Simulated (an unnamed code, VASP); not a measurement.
## One calculation of AlN, two programs

File INCAR:

```
PREC = Accurate
ENCUT = 520
EDIFF = 1E-6
ISMEAR = 0
SIGMA = 0.05
LREAL = F
LASPH = T
NELM = 120
ALGO = Normal
ISIF = 2
LWAVE = F
LCHARG = T
LDIPOL = T
IDIPOL = 3
DIPOL = 0.5 0.5 0.380
GGA = PE
IVDW = 12
LELF = T
LVHAR = T
LVACPOTAV = T
NBANDS = 16
GGA_COMPAT = F
NELMDL = -8
```

File KPOINTS:

```
Automatic mesh
0
Gamma
  9 9 1
```

Contents of POSCAR:

```
AlN
1.0
    3.1210850460      0.0000000000      0.0000000000
   -1.5605425230      2.7029389372      0.0000000000
    0.0000000000      0.0000000000     17.5000000000
Al N
2 2
Direct
    0.3333333333      0.6666666667      0.2571428571
    0.5000000000      0.6666666667      0.5028571429
    0.6666666667      0.3333333333      0.2571428571
    0.8333333333      0.3333333333      0.5028571429
```

Input for the unnamed code:

```yaml
crystal:
  lattice:
    - [3.121085046, 0.0, 0.0]
    - [-1.560542523, 2.7029389372, 0.0]
    - [0.0, 0.0, 17.5]
  atoms:
    - { symbol: Al, position: [0.3333333333, 0.6666666667, 0.2571428571] }
    - { symbol: "N", position: [0.6666666667, 0.3333333333, 0.2571428571] }
    - { symbol: Al, position: [0.5, 0.6666666667, 0.5028571429] }
    - { symbol: "N", position: [0.8333333333, 0.3333333333, 0.5028571429] }
basis:
  ecutwfc: 420
kpoints:
  mp_grid: { grid: [9, 9, 1] }
hamiltonian:
  xc: pbe
  pseudopotentials: { kind: paw, paw: { folder: soft_1 } }
  dispersion: d3bj
scf:
  occupations: { method: gaussian, width: 0.05 }
output:
  forces: true
  eigenvalues: true
efield:
  axis: 3
  dipole_correction: true
  ramp_width: 0.04
```

Alike in both runs: task single point; functional PBE; dispersion D3(BJ); k mesh 9 × 9 × 1; occupations gaussian, width 0.05 eV; no spin polarisation.

|  | VASP | unnamed code |
| --- | --- | --- |
| version | VASP 6.6.1 | unnamed code |
| potentials or method | VASP PAW PBE potentials, release 64 (Al, N), cutoff 520 eV | scalar-relativistic, plane waves, PAW |
| valence electrons in the cell | 16 | 16 |

|  | VASP | unnamed code | unnamed code less VASP |
| --- | --- | --- | --- |
| gap on the k mesh at the Fermi level (eV) | 2.44 | 2.44 | -0.001 |
| least direct gap on the mesh (eV) | 3.24 | 3.23 | -0.004 |
| rms of the force components (eV/Å) | 0.027 | 0.027 | 0.0000 |

Time and hardware:

- unnamed code: 9.5 s of wall time on 1 thread of an Arm Neoverse V1, started by `dft run input.yaml --threads 1 --pin off --max-ram 3072MiB --backend cpu --events-out ev --progress --plain --runs-dir out`.

Each run was timed once on a shared host, so it is rough. A time includes anything else that the run computed. The unnamed code was a development build. These times show the scale of the cost.
